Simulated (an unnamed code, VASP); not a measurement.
# V: VASP beside the unnamed code

```
CELL_PARAMETERS angstrom
-1.46720 1.46720 1.46720
1.46720 -1.46720 1.46720
1.46720 1.46720 -1.46720
ATOMIC_POSITIONS crystal
V 0.00000 0.00000 0.00000
```

Alike in both runs: functional LDA; k mesh 10 × 10 × 10; occupations gaussian, width 0.1 eV; no spin polarisation.

The unnamed code relaxed the structure, and its values are those at the end. VASP's run is a single point on that final structure, the one shown.

```csv
,VASP,unnamed code
version,VASP 6.6.1,unnamed code
potentials or method,"VASP PAW LDA potentials, release 64 (V_sv)","scalar-relativistic, plane waves, PAW"
plane-wave cutoff (eV),500,420
valence electrons in the cell,13,13
```

The unnamed code gave:

| Property | Result |
| --- | --- |
| gap on the k mesh at the Fermi level (eV) | none |
| pressure (GPa) | -0.4 |

Question: Which values does VASP return?

Answer: gap on the k mesh at the Fermi level (eV): none; pressure (GPa): -0.1.

The unnamed code warns that its potentials were made for another functional, while VASP's fit it. LDA's correlation is that of Perdew and Zunger in VASP and of Perdew and Wang (1992) in the unnamed code. A gap of «none» marks a metal or a gap that the smearing closes.

Run times:

- unnamed code: 3.6 s of wall time on 2 threads of an Intel Xeon at 2.6 GHz (Ice Lake), started by `dft run input.yaml --threads 2 --pin off --max-ram 6144MiB --backend cpu --events-out ev --progress --plain --runs-dir out`.

Each run was timed once on a shared host, so it is rough. The unnamed code's time covers its whole relaxation, of 4 steps. The unnamed code was a development build. These times show the scale of the cost.
